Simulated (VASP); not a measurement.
Wanted: the native input for a VASP 6.6.1 run.

| Property | Result |
| --- | --- |
| Task | single point |
| Functional | PBE |
| Potentials or basis | VASP PAW PBE potentials, release 64 (Ga_d, P) |
| Cutoff | 500 eV |
| k mesh | 4 × 4 × 4 |
| Occupations | gaussian, width 0.2 eV |
| Spin | no spin polarisation |
| Dipole correction | no |
| Further INCAR settings | ALGO = Normal; EDIFF = 1e-06; NBANDS = 32 |

The structure of GaP2 lies in POSCAR:

```
GaP2
1.0
   -2.4928220001      2.4928220001      3.9279274615
    2.4928220001     -2.4928220001      3.9279274615
    2.4928220001      2.4928220001     -3.9279274615
Ga P
2 4
Direct
    0.7500000000      0.2500000000      0.5000000000
    0.0000000000      0.0000000000      0.0000000000
    0.3923628739      0.8923628739      0.5000000000
    0.6423628739      0.6423628739      0.0000000000
    0.3576371261      0.3576371261      0.0000000000
    0.1076371261      0.6076371261      0.5000000000
```

The cell was generated, and may not be a known phase.

One way to write it, as run:

INCAR

```
SYSTEM = GaP2
ALGO = Normal
EDIFF = 1E-6
ENCUT = 500
GGA = PE
GGA_COMPAT = .FALSE.
ISIF = 2
ISMEAR = 0
LASPH = .TRUE.
LCHARG = .FALSE.
LREAL = .FALSE.
LWAVE = .FALSE.
NBANDS = 32
NELM = 120
PREC = Accurate
SIGMA = 0.2
```

KPOINTS

```
k-points
0
G
  4 4 4
  0 0 0
```

Potentials or basis: VASP PAW PBE potentials, release 64 (Ga_d, P).

Launch:

```sh
$ cat potpaw_PBE.64/Ga_d/POTCAR potpaw_PBE.64/P/POTCAR > POTCAR
$ mpirun -np 1 vasp_std > vasp.out
```

Results of the run:

```
Pressure               : -0.1 GPa
Largest force          : 0.065 eV/Å
Band gap on the k mesh : zero (bands 23 and 24 overlap by 2.83 eV)
```

Caveat: the k points lie up to 0.37 Å⁻¹ apart, too coarse for converged energies and pressures of a metal.

It used 40 s of CPU time on 1 thread of Intel Xeon 8481C, with other jobs on the host.
